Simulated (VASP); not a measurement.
# Co (I4/mmm) in VASP: notebook

Co is run at these levels: r2SCAN; tasks: single point.

All numbers are computed with VASP 6.6.1; they aren't measurements. Logs are shortened: lines on timing, memory, paths and dates and some standing lists are left out, and cuts for length are marked.

## Step 1: The cell of the first run

Symmetry: I4/mmm, No. 139, tetragonal system. The conventional cell has a = 2.368 Å, b = 2.368 Å, c = 3.949 Å, α = 90.00°, β = 90.00°, γ = 90.00°. Co (site symmetry 4/mmm) has 12 Co at 2.37 to 2.59 Å within 3.1 Å.

## Step 2: Single point, r2SCAN, collinear spin, antiferromagnetic start

Input file POSCAR:

```
Co
1.0
    2.3678033498      0.0000000000      0.0000000000
    0.0000000000      2.3678033498      0.0000000000
    0.0000000000      0.0000000000      3.9494246259
Co
2
Direct
    0.0000000000      0.0000000000      0.0000000000
    0.5000000000      0.5000000000      0.5000000000
```

Input file INCAR.step1:

```
  ALGO = Normal
  EDIFF = 1E-4
  ENCUT = 520
  GGA = PE
  ISMEAR = -1
  ISPIN = 2
  LASPH = True
  LCHARG = False
  LMAXMIX = 4
  LREAL = False
  LWAVE = True
  MAGMOM = 1.7 -1.7
  NBANDS = 20
  NELM = 150
  PREC = Accurate
  SIGMA = 0.05
```

Input file INCAR.step2:

```
  ALGO = Normal
  EDIFF = 1E-6
  ENCUT = 520
  ISIF = 2
  ISMEAR = -1
  ISPIN = 2
  ISTART = 1
  LASPH = True
  LCHARG = False
  LMAXMIX = 4
  LMIXTAU = True
  LORBIT = 11
  LREAL = False
  LWAVE = False
  MAGMOM = 1.7 -1.7
  METAGGA = R2SCAN
  NBANDS = 20
  NELM = 150
  PREC = Accurate
  SIGMA = 0.05
```

Input file KPOINTS:

```
k-points
0
Gamma
  12 12 9
```

Potentials or basis: VASP PAW PBE potentials, release 64 (Co).

The run is started by

```sh
cat potpaw_PBE.64/Co/POTCAR > POTCAR
cp INCAR.step1 INCAR
mpirun -np 1 vasp_std > vasp.out
cp INCAR.step2 INCAR
mpirun -np 1 vasp_std > vasp.out
```

OUTCAR:

```text
EDIFF = 1E-6
   ENCUT = 520
   ISIF = 2
   ISMEAR = -1
   ISPIN = 2
   ISTART = 1
   LASPH = True
   LORBIT = 11
   LREAL = False
   METAGGA = R2SCAN
   NELM = 150
   PREC = Accurate

 ion  position               nearest neighbor table
   1  0.000  0.000  0.000-   2 2.59   2 2.59   2 2.59   2 2.59   2 2.59   2 2.59   2 2.59   2 2.59

   2  0.500  0.500  0.500-   1 2.59   1 2.59   1 2.59   1 2.59   1 2.59   1 2.59   1 2.59   1 2.59

  LATTYP: Found a simple tetragonal cell.
 ALAT       =     2.3678033498
 C/A-ratio  =     1.6679698617

  Lattice vectors:

 A1 = (   2.3678033498,   0.0000000000,   0.0000000000)
 A2 = (   0.0000000000,   2.3678033498,   0.0000000000)
 A3 = (   0.0000000000,   0.0000000000,   3.9494246259)

Analysis of symmetry for initial positions (statically):
=====================================================================
 Subroutine PRICEL returns following result:

  LATTYP: Found a body centered tetragonal cell.
 ALAT       =     2.3678033498
 C/A-ratio  =     1.6679698617
[... 12 lines left out ...]
 Subroutine GETGRP returns: Found 16 space group operations
 (whereof 16 operations were pure point group operations)
 out of a pool of 16 trial point group operations.

The static configuration has the point symmetry D_4h.

Analysis of symmetry for dynamics (positions and initial velocities):
=====================================================================
 Subroutine PRICEL returns following result:

  LATTYP: Found a body centered tetragonal cell.
 ALAT       =     2.3678033498
 C/A-ratio  =     1.6679698617
[... 12 lines left out ...]
 Subroutine GETGRP returns: Found 16 space group operations
 (whereof 16 operations were pure point group operations)
 out of a pool of 16 trial point group operations.

The dynamic configuration has the point symmetry D_4h.

Analysis of structural, dynamic, and magnetic symmetry:
=====================================================================
 Subroutine PRICEL returns following result:

  LATTYP: Found a body centered tetragonal cell.
 ALAT       =     2.3678033498
 C/A-ratio  =     1.6679698617
[... 12 lines left out ...]
 Subroutine GETGRP returns: Found 16 space group operations
 (whereof 16 operations were pure point group operations)
 out of a pool of 16 trial point group operations.

The overall configuration has the point symmetry D_4h.

 Subroutine INISYM returns: Found 16 space group operations
 (whereof 16 operations are pure point group operations),
 and found     2 'primitive' translations

[... 113 lines left out ...]
  volume/ion in A,a.u.               =      11.07        74.71
  Fermi-wavevector in a.u.,A,eV,Ry     =   1.527885  2.887284 31.761879  2.334432
  Thomas-Fermi vector in A             =   2.635720
   LORBIT       =     11    0 simple, 1 ext, 2 COOP (PROOUT), +10 PAW based schemes
   METAGGA = R2SCAN    functional components
   LHFCALC =     F    Hartree Fock is set to
   AEXX    =    0.0000 exact exchange contribution
   IVDW    =     0    specifies the selected vdW correction
   LEPSILON=     F    determine dielectric tensor
   LRPA    =     F    only Hartree local field effects (RPA)
 spin polarized calculation
  energy-cutoff  :      520.00
  volume of cell :       22.14
 maximum number of plane-waves:       611
 NGX is ok and might be reduce to    18

 number of electron      17.9999981 magnetization       0.0000000

 number of electron      17.9999981 magnetization      -0.0000000

 Free energy of the ion-electron system (eV)
  ---------------------------------------------------
  ext. energy  EPLUGINS =         0.00000000
  ---------------------------------------------------
  free energy    TOTEN  =       -25.80921670 eV

  energy without entropy =      -25.79594346  energy(sigma->0) =      -25.80258008

 E-fermi :  10.2401     XC(G=0): -14.4969

 val. band max:       10.2377623199   @ k =   0.3333   0.1667   0.4444
 cond. band min:      10.2425270861   @ k =   0.4167   0.2500   0.4444
 fundamental gap:      0.0047647662
 Fermi energy:        10.2400507209

 spin component 1

 k-point     1 :       0.0000    0.0000    0.0000
  band No.  band energies     occupation
      1       0.5658      1.00000
      2       4.8412      1.00000
      3       5.3337      1.00000
      4       7.1849      1.00000
      5       7.6459      1.00000
      6       7.6459      1.00000
[... 541 lines left out ...]
     19      30.5185      0.00000
     20      33.8454      0.00000

 [... further k-points ...]

 spin component 2

 k-point     1 :       0.0000    0.0000    0.0000
  band No.  band energies     occupation
      1       0.5658      1.00000
      2       4.8412      1.00000
      3       5.3337      1.00000
      4       7.1849      1.00000
      5       7.6459      1.00000
      6       7.6459      1.00000
[... 541 lines left out ...]
     19      30.5185      0.00000
     20      33.8454      0.00000

 [... further k-points ...]

------------------------ aborting loop because EDIFF is reached ----------------------------------------

  FORCE on cell =-STRESS in cart. coord.  units (eV):
  Direction    XX          YY          ZZ          XY          YZ          ZX
  --------------------------------------------------------------------------------------
  -------------------------------------------------------------------------------------
  Total       -0.0437827     -0.0437827      0.0382472      0.0000000      0.0000000      0.0000000
  in kB       -3.1680243     -3.1680243      2.7674849      0.0000000      0.0000000      0.0000000
  external PRESSURE =      -1.1895213 kB  Pullay stress =       0.0000000 kB

 VOLUME and BASIS-vectors are now :
 -----------------------------------------------------------------------------
  energy-cutoff  :      520.00
  volume of cell :       22.14
      direct lattice vectors                 reciprocal lattice vectors
     2.367803350  0.000000000  0.000000000     0.422332370  0.000000000  0.000000000
     0.000000000  2.367803350  0.000000000     0.000000000  0.422332370  0.000000000
     0.000000000  0.000000000  3.949424626     0.000000000  0.000000000  0.253201439

 POSITION                                       TOTAL-FORCE (eV/Angst)
 -----------------------------------------------------------------------------------
      0.00000      0.00000      0.00000        -0.000000     -0.000000     -0.000000
      1.18390      1.18390      1.97471         0.000000      0.000000      0.000000
 -----------------------------------------------------------------------------------
    total drift:                                0.000000     -0.000000     -0.000000

  FREE ENERGIE OF THE ION-ELECTRON SYSTEM (eV)
  ---------------------------------------------------
  free  energy   TOTEN  =       -25.8092166984 eV

  energy  without entropy=      -25.7959434586  energy(sigma->0) =      -25.80258008

 total charge

# of ion       s       p       d       tot
------------------------------------------
    1        0.505   0.563   7.200   8.268
    2        0.505   0.563   7.200   8.268
--------------------------------------------------
tot          1.009   1.127  14.400  16.536

 magnetization (x)

# of ion       s       p       d       tot
------------------------------------------
    1        0.024   0.036   1.820   1.880
    2       -0.024  -0.036  -1.820  -1.880
--------------------------------------------------
tot          0.000   0.000   0.000   0.000
```

OSZICAR.step1:

```text
N       E                     dE             d eps       ncg     rms          rms(c)
DAV:   1     0.879533059395E+02    0.87953E+02   -0.76756E+03 11840   0.118E+03
DAV:   2    -0.109526215830E+02   -0.98906E+02   -0.89287E+02 11428   0.217E+02
DAV:   3    -0.157356496990E+02   -0.47830E+01   -0.45690E+01 12488   0.579E+01
DAV:   4    -0.158173428971E+02   -0.81693E-01   -0.81578E-01 13792   0.668E+00
DAV:   5    -0.158200013177E+02   -0.26584E-02   -0.26581E-02 13084   0.112E+00    0.142E+01
DAV:   6    -0.139361560599E+02    0.18838E+01   -0.72610E+00 12500   0.562E+01    0.692E+00
DAV:   7    -0.135269907800E+02    0.40917E+00   -0.12577E+00 12564   0.206E+01    0.303E+00
DAV:   8    -0.135035307311E+02    0.23460E-01   -0.15446E-02 16188   0.158E+00    0.151E+00
DAV:   9    -0.134941231394E+02    0.94076E-02   -0.29875E-03 18280   0.129E+00    0.487E-01
DAV:  10    -0.134937342618E+02    0.38888E-03   -0.16728E-03 16660   0.831E-01    0.149E-01
DAV:  11    -0.134939131789E+02   -0.17892E-03   -0.40159E-04 10100   0.310E-01    0.793E-02
DAV:  12    -0.134939272133E+02   -0.14034E-04   -0.10043E-04  6252   0.163E-01
   1 F= -.13493927E+02 E0= -.13474625E+02  d E =-.386042E-01  mag=     0.0000
```

Wall time 14 min (1 thread of Intel Xeon 8259CL, shared host); peak memory 0.18 GiB.

What came out:

```
Free energy                                           : -25.8092 eV
Pressure                                              : -0.1 GPa
Band gap on the k mesh                                : zero (filled and empty bands overlap)
Net moment                                            : 0.00 μB per cell
Site moments                                          : Co +1.88, -1.88 μB
Valence electrons inside the program's atomic spheres : Co 8.27
```

Levels at points of the mesh, in eV from the Fermi level:
Spin up:
| k point | band 6 | band 7 | band 8 | band 9 | band 10 | band 11 | band 12 | band 13 |
| --- | --- | --- | --- | --- | --- | --- | --- | --- |
| (0.00, 0.00, 0.00) | -2.59 | -2.20 | -1.81 | -0.18 | 0.94 | 0.94 | 1.60 | 7.10 |
| (0.50, 0.00, 0.00) | -2.39 | -2.38 | -2.24 | 0.36 | 0.88 | 1.08 | 2.40 | 10.22 |
| (0.50, 0.50, 0.00) | -0.63 | 0.01 | 0.03 | 0.03 | 1.08 | 3.66 | 3.66 | 11.17 |
Spin down:
```csv
k point,band 5,band 6,band 7,band 8,band 9,band 10,band 11,band 12,band 13,band 14
"(0.00, 0.00, 0.00)",-2.59,-2.59,-2.20,-1.81,-0.18,0.94,0.94,1.60,7.10,18.25
"(0.50, 0.00, 0.00)",-3.18,-2.39,-2.38,-2.24,0.36,0.88,1.08,2.40,10.22,10.81
"(0.50, 0.50, 0.00)",-0.72,-0.63,0.01,0.03,0.03,1.08,3.66,3.66,11.17,11.43
```

Caveat: the antiferromagnetic order is the one typed at the start, and another may lie lower; the PAW data sets were made with another functional, which shifts forces and pressure a little.

## Step 3: Single point, r2SCAN, collinear spin, antiferromagnetic start (9.74 Å³/atom)

This run uses another cell than the first one, of 9.74 Å³/atom.

Input file POSCAR:

```
Co
1.0
    2.2690279976      0.0000000000      0.0000000000
    0.0000000000      2.2690279976      0.0000000000
    0.0000000000      0.0000000000      3.7846703153
Co
2
Direct
    0.0000000000      0.0000000000      0.0000000000
    0.5000000000      0.5000000000      0.5000000000
```

Input file INCAR.step1:

```
SYSTEM = Co
  ALGO = Normal
  EDIFF = 1E-4
  ENCUT = 520
  GGA = PE
  ISMEAR = -1
  ISPIN = 2
  LASPH = .True.
  LCHARG = .False.
  LMAXMIX = 4
  LREAL = .False.
  LWAVE = .True.
  MAGMOM = 1.873 -1.873
  NBANDS = 20
  NELM = 150
  PREC = Accurate
  SIGMA = 0.05
```

Input file INCAR.step2:

```
SYSTEM = Co
  ALGO = Normal
  EDIFF = 1E-6
  ENCUT = 520
  ISIF = 2
  ISMEAR = -1
  ISPIN = 2
  ISTART = 1
  LASPH = .True.
  LCHARG = .True.
  LELF = .True.
  LMAXMIX = 4
  LMIXTAU = .True.
  LORBIT = 11
  LREAL = .False.
  LVHAR = .True.
  LWAVE = .False.
  MAGMOM = 1.873 -1.873
  METAGGA = R2SCAN
  NBANDS = 20
  NELM = 150
  PREC = Accurate
  SIGMA = 0.05
```

Input file KPOINTS:

```
k-points
0
Gamma
  15 15 9
  0 0 0
```

Potentials or basis: VASP PAW PBE potentials, release 64 (Co).

The run is started by

```sh
cat potpaw_PBE.64/Co/POTCAR > POTCAR
cp INCAR.step1 INCAR
mpirun -np 1 vasp_std > vasp.out
cp INCAR.step2 INCAR
mpirun -np 1 vasp_std > vasp.out
```

OUTCAR:

```text
SYSTEM = Co
   EDIFF = 1E-6
   ENCUT = 520
   ISIF = 2
   ISMEAR = -1
   ISPIN = 2
   ISTART = 1
   LASPH = .True.
   LORBIT = 11
   LREAL = .False.
   METAGGA = R2SCAN
   NELM = 150
   PREC = Accurate

 ion  position               nearest neighbor table
   1  0.000  0.000  0.000-   2 2.48   2 2.48   2 2.48   2 2.48   2 2.48   2 2.48   2 2.48   2 2.48

   2  0.500  0.500  0.500-   1 2.48   1 2.48   1 2.48   1 2.48   1 2.48   1 2.48   1 2.48   1 2.48

  LATTYP: Found a simple tetragonal cell.
 ALAT       =     2.2690279976
 C/A-ratio  =     1.6679698617

  Lattice vectors:

 A1 = (   2.2690279976,   0.0000000000,   0.0000000000)
 A2 = (   0.0000000000,   2.2690279976,   0.0000000000)
 A3 = (   0.0000000000,   0.0000000000,   3.7846703153)

Analysis of symmetry for initial positions (statically):
=====================================================================
 Subroutine PRICEL returns following result:

  LATTYP: Found a body centered tetragonal cell.
 ALAT       =     2.2690279976
 C/A-ratio  =     1.6679698617
[... 12 lines left out ...]
 Subroutine GETGRP returns: Found 16 space group operations
[... 1317 lines left out ...]

 [... further k-points ...]

------------------------ aborting loop because EDIFF is reached ----------------------------------------

  FORCE on cell =-STRESS in cart. coord.  units (eV):
  Direction    XX          YY          ZZ          XY          YZ          ZX
  --------------------------------------------------------------------------------------
  -------------------------------------------------------------------------------------
  Total        4.1767041      4.1767041      3.1177972      0.0000000      0.0000000      0.0000000
  in kB      343.4286547    343.4286547    256.3602506      0.0000000      0.0000000      0.0000000
  external PRESSURE =     314.4058533 kB  Pullay stress =       0.0000000 kB

 VOLUME and BASIS-vectors are now :
 -----------------------------------------------------------------------------
  energy-cutoff  :      520.00
  volume of cell :       19.49
      direct lattice vectors                 reciprocal lattice vectors
     2.269027998  0.000000000  0.000000000     0.440717347  0.000000000  0.000000000
     0.000000000  2.269027998  0.000000000     0.000000000  0.440717347  0.000000000
     0.000000000  0.000000000  3.784670315     0.000000000  0.000000000  0.264223807

 POSITION                                       TOTAL-FORCE (eV/Angst)
 -----------------------------------------------------------------------------------
      0.00000      0.00000      0.00000        -0.000000     -0.000000      0.000000
      1.13451      1.13451      1.89234         0.000000      0.000000      0.000000
 -----------------------------------------------------------------------------------
    total drift:                                0.000000     -0.000000     -0.000000

  FREE ENERGIE OF THE ION-ELECTRON SYSTEM (eV)
  ---------------------------------------------------
  free  energy   TOTEN  =       -25.5771553479 eV

  energy  without entropy=      -25.5605547549  energy(sigma->0) =      -25.56885505

 total charge

# of ion       s       p       d       tot
------------------------------------------
    1        0.560   0.677   7.311   8.548
    2        0.560   0.677   7.311   8.548
--------------------------------------------------
tot          1.120   1.354  14.622  17.095

 magnetization (x)

# of ion       s       p       d       tot
------------------------------------------
    1        0.022   0.042   1.634   1.698
    2       -0.022  -0.042  -1.634  -1.698
--------------------------------------------------
tot          0.000   0.000   0.000   0.000
```

OSZICAR.step1:

```text
N       E                     dE             d eps       ncg     rms          rms(c)
DAV:   1     0.857695393200E+02    0.85770E+02   -0.76129E+03 15672   0.121E+03
DAV:   2    -0.108074357532E+02   -0.96577E+02   -0.87026E+02 14724   0.221E+02
DAV:   3    -0.154169645872E+02   -0.46095E+01   -0.44361E+01 16088   0.578E+01
DAV:   4    -0.154936858734E+02   -0.76721E-01   -0.76633E-01 17680   0.657E+00
DAV:   5    -0.154961792637E+02   -0.24934E-02   -0.24931E-02 17048   0.112E+00    0.166E+01
DAV:   6    -0.136130723267E+02    0.18831E+01   -0.54394E+00 16064   0.509E+01    0.513E+00
DAV:   7    -0.134054209740E+02    0.20765E+00   -0.71712E-01 17288   0.161E+01    0.336E+00
DAV:   8    -0.133786365321E+02    0.26784E-01   -0.16139E-02 21176   0.200E+00    0.138E+00
DAV:   9    -0.133701220796E+02    0.85145E-02   -0.43360E-03 24932   0.146E+00    0.426E-01
DAV:  10    -0.133698383843E+02    0.28370E-03   -0.20524E-03 21824   0.972E-01    0.183E-01
DAV:  11    -0.133700945452E+02   -0.25616E-03   -0.33539E-04 10852   0.433E-01    0.116E-01
DAV:  12    -0.133702128114E+02   -0.11827E-03   -0.25892E-04 10152   0.329E-01    0.272E-02
DAV:  13    -0.133702473051E+02   -0.34494E-04   -0.14343E-04  8940   0.157E-01
   1 F= -.13370247E+02 E0= -.13350046E+02  d E =-.404017E-01  mag=     0.0000
```

It took 29 min on 1 thread of Intel Xeon 8259CL, shared host; peak memory 0.19 GiB.

Results:

| Property | Result |
| --- | --- |
| Free energy | -25.5772 eV |
| Pressure | 31.4 GPa |
| Band gap on the k mesh | zero (filled and empty bands overlap) |
| Net moment | 0.00 μB per cell |
| Site moments | Co +1.70, -1.70 μB |
| Valence electrons inside the program's atomic spheres | Co 8.55 |

Levels at points of the mesh, in eV from the Fermi level:
Spin up:
```tsv
k point	band 5	band 6	band 7	band 8	band 9	band 10	band 11	band 12	band 13	band 14
(0.00, 0.00, 0.00)	-2.53	-2.53	-1.96	-1.86	-0.20	0.89	0.89	1.57	8.35	19.83
```
Spin down:
| k point | band 5 | band 6 | band 7 | band 8 | band 9 | band 10 | band 11 | band 12 | band 13 | band 14 |
| --- | --- | --- | --- | --- | --- | --- | --- | --- | --- | --- |
| (0.00, 0.00, 0.00) | -2.53 | -2.53 | -1.96 | -1.86 | -0.20 | 0.89 | 0.89 | 1.57 | 8.35 | 19.83 |

Caveat: the stress differs along the axes, from 26 to 34 GPa; the antiferromagnetic order is the one typed at the start, and another may lie lower; the PAW data sets were made with another functional, which shifts forces and pressure a little.
